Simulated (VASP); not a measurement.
Here is a VASP 6.6.1 calculation.

The input INCAR:

```
PREC = Accurate ; ENCUT = 500
EDIFF = 1E-6 ; ISMEAR = 0
SIGMA = 0.01 ; LREAL = False
LASPH = True ; NELM = 120
ALGO = Normal ; ISIF = 2
LWAVE = False ; LCHARG = False
GGA = RE ; IVDW = 13
NBANDS = 11 ; GGA_COMPAT = False
```

File KPOINTS:

```
regular mesh
0
Gamma
  7 7 7
```

POSCAR

```
NaH
1.0
    0.0000000000      2.6586293425      2.6586293425
    2.6586293425      0.0000000000      2.6586293425
    2.6586293425      2.6586293425      0.0000000000
Na H
1 1
Direct
    0.0000000000      0.0000000000      0.0000000000
    0.5000000000      0.5000000000      0.5000000000
```

Potentials or basis: VASP PAW PBE potentials, release 64 (Na_pv, H).

Launch:

```bash
$ cat potpaw_PBE.64/Na_pv/POTCAR potpaw_PBE.64/H/POTCAR > POTCAR
$ mpirun -np 1 vasp_std > vasp.out
```

Question: Predict the band gap on the k mesh.

Answer: 3.85 eV (least direct gap 4.37 eV).

Question: Predict the pressure.

Answer: -2.0 GPa.

Caveat: the PAW data sets were made with another functional, which shifts forces and pressure a little; an odd mesh through Γ misses points on the zone boundary, where band edges can lie.

Run time: the revPBE+D4 single point behind this (2 atoms in its input) took 8.9 s on one MPI rank of Intel Xeon Platinum 8259CL (Skylake/Cascade Lake). The host was shared, so the time is rough.
